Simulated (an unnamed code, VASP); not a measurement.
# Two plane-wave programs on Zn3Se2S

INCAR

```
SYSTEM = Zn3Se2S
PREC = Accurate
ENCUT = 520
EDIFF = 1E-6
ISMEAR = 0
SIGMA = 0.1
LREAL = .False.
LASPH = .True.
NELM = 100
ALGO = Normal
ISIF = 2
LWAVE = .False.
LCHARG = .False.
GGA = PE
NBANDS = 66
```

The input KPOINTS:

```
regular mesh
0
Gamma
  4 4 4
  0 0 0
```

Contents of POSCAR:

```
Zn3Se2S
1.0
    5.9712693000     -3.4450322000      0.0000000000
    5.9712693000      3.4450322000      0.0000000000
    0.0000000000      0.0000000000      6.5274593000
Zn Se S
6 4 2
Direct
    0.1663060000      0.5121540000      0.4996460000
    0.8445010000      0.1554990000      0.5165590000
    0.4878460000      0.8336940000      0.4996460000
    0.5121540000      0.1663060000      0.9996460000
    0.1554990000      0.8445010000      0.0165590000
    0.8336940000      0.4878460000      0.9996460000
    0.1667940000      0.5034360000      0.8795050000
    0.4965640000      0.8332060000      0.8795050000
    0.5034360000      0.1667940000      0.3795050000
    0.8332060000      0.4965640000      0.3795050000
    0.8374610000      0.1625390000      0.8801390000
    0.1625390000      0.8374610000      0.3801390000
```

Input for the unnamed code:

```yaml
crystal:
  lattice:
    - [5.9712693, -3.4450322, 0.0]
    - [5.9712693, 3.4450322, 0.0]
    - [0.0, 0.0, 6.5274593]
  atoms:
    - { symbol: Zn, position: [0.166306, 0.512154, 0.499646] }
    - { symbol: Zn, position: [0.844501, 0.155499, 0.516559] }
    - { symbol: Zn, position: [0.487846, 0.833694, 0.499646] }
    - { symbol: Zn, position: [0.512154, 0.166306, 0.999646] }
    - { symbol: Zn, position: [0.155499, 0.844501, 0.016559] }
    - { symbol: Zn, position: [0.833694, 0.487846, 0.999646] }
    - { symbol: Se, position: [0.166794, 0.503436, 0.879505] }
    - { symbol: Se, position: [0.496564, 0.833206, 0.879505] }
    - { symbol: Se, position: [0.503436, 0.166794, 0.379505] }
    - { symbol: Se, position: [0.833206, 0.496564, 0.379505] }
    - { symbol: S, position: [0.837461, 0.162539, 0.880139] }
    - { symbol: S, position: [0.162539, 0.837461, 0.380139] }
basis:
  ecutwfc: 420
kpoints:
  mp_grid: { grid: [4, 4, 4] }
hamiltonian:
  xc: pbe
scf:
  occupations: { method: gaussian, width: 0.1 }
  lower_state_search: "off"
output:
  forces: true
  stress: true
  eigenvalues: true
```

Alike in both runs: task single point; functional PBE; k mesh 4 × 4 × 4; occupations gaussian, width 0.1 eV; no spin polarisation.

|  | VASP | unnamed code |
| --- | --- | --- |
| version | VASP 6.6.1 | unnamed code |
| potentials or method | VASP PAW PBE potentials, release 64 (Zn, Se, S) | scalar-relativistic, plane waves, PAW |
| plane-wave cutoff (eV) | 520 | 420 |
| valence electrons in the cell | 108 | 148 |

VASP gave:

| Item | Value |
| --- | --- |
| gap on the k mesh at the Fermi level (eV) | 1.47 |
| least direct gap on the mesh (eV) | 1.47 |
| pressure (GPa) | 0.2 |
| rms of the force components (eV/Å) | 0.003 |

Task: What did the unnamed code give for the same quantities?

Result: gap on the k mesh at the Fermi level (eV): 1.47; least direct gap on the mesh (eV): 1.47; pressure (GPa): 0.0; rms of the force components (eV/Å): 0.003.

Atom by atom the forces differ by 0.001 eV/Å (rms over components). VASP's potentials hold 108 valence electrons a cell and the unnamed code's 148, so a difference there can come from the potentials and not from the codes.

Run times:

|  | unnamed code | VASP |
| --- | --- | --- |
| wall time | 10 s | not given |
| run on | 4 threads | 1 core |
| processor | Arm Neoverse V2 | Intel Xeon Platinum 8259CL (Skylake/Cascade Lake) |
| launch command | `dft run input.yaml --threads 4 --pin off --max-ram 8192MiB --backend cpu --events-out ev --progress --plain --runs-dir out` | `mpirun -np 1 vasp_std > vasp.out` |

Each run was timed once on a shared host, so it is rough. A time includes anything else that the run computed. The unnamed code was a development build.
